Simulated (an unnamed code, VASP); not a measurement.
Si5GeC6 in VASP and in the unnamed code

```
Si Ge C
1.0
     2.20949   -6.62558    0.00000
     2.20949    6.62558    0.00000
     0.00000    0.00000    4.41875
Si Ge C
5 1 6
Direct
  0.33184 0.66816 0.00000
  0.66816 0.33184 0.00000
  0.83243 0.16757 0.50000
  0.00000 0.00000 0.00000
  0.16757 0.83243 0.50000
  0.50000 0.50000 0.50000
  0.84436 0.67179 0.75847
  0.00000 0.50000 0.25252
  0.15564 0.32821 0.75847
  0.32821 0.15564 0.24153
  0.50000 0.00000 0.74748
  0.67179 0.84436 0.24153
```

Alike in both runs: functional PBE; k mesh 4 × 4 × 4; occupations gaussian, width 0.1 eV; no spin polarisation.

The unnamed code relaxed the structure, and its values are those at the end. VASP's run is a single point on that final structure, the one shown.

|  | VASP | unnamed code |
| --- | --- | --- |
| version | VASP 6.6.1 | unnamed code |
| potentials or method | VASP PAW PBE potentials, release 64 (Si, Ge_d, C) | scalar-relativistic, plane waves, PAW |
| plane-wave cutoff (eV) | 600 | 420 |
| valence electrons in the cell | 58 | 58 |

|  | VASP | unnamed code | unnamed code less VASP |
| --- | --- | --- | --- |
| gap on the k mesh at the Fermi level (eV) | 1.47 | 1.47 | +0.001 |
| least direct gap on the mesh (eV) | 1.50 | 1.50 | +0.001 |
| pressure (GPa) | -0.4 | -0.2 | +0.21 |
| rms of the force components (eV/Å) | 0.003 | 0.001 | -0.0020 |

Time and hardware:

- unnamed code: 58 s of wall time on 4 threads of an Intel Xeon at 2.5 GHz (Skylake/Cascade Lake), started by `dft run input.yaml --threads 4 --pin off --max-ram 8192MiB --backend cpu --events-out ev --progress --plain --runs-dir out`.

Each time is that of a single run on a host shared with other jobs, which can slow it. The unnamed code's time covers its whole relaxation, of 7 steps. The unnamed code was a development build.
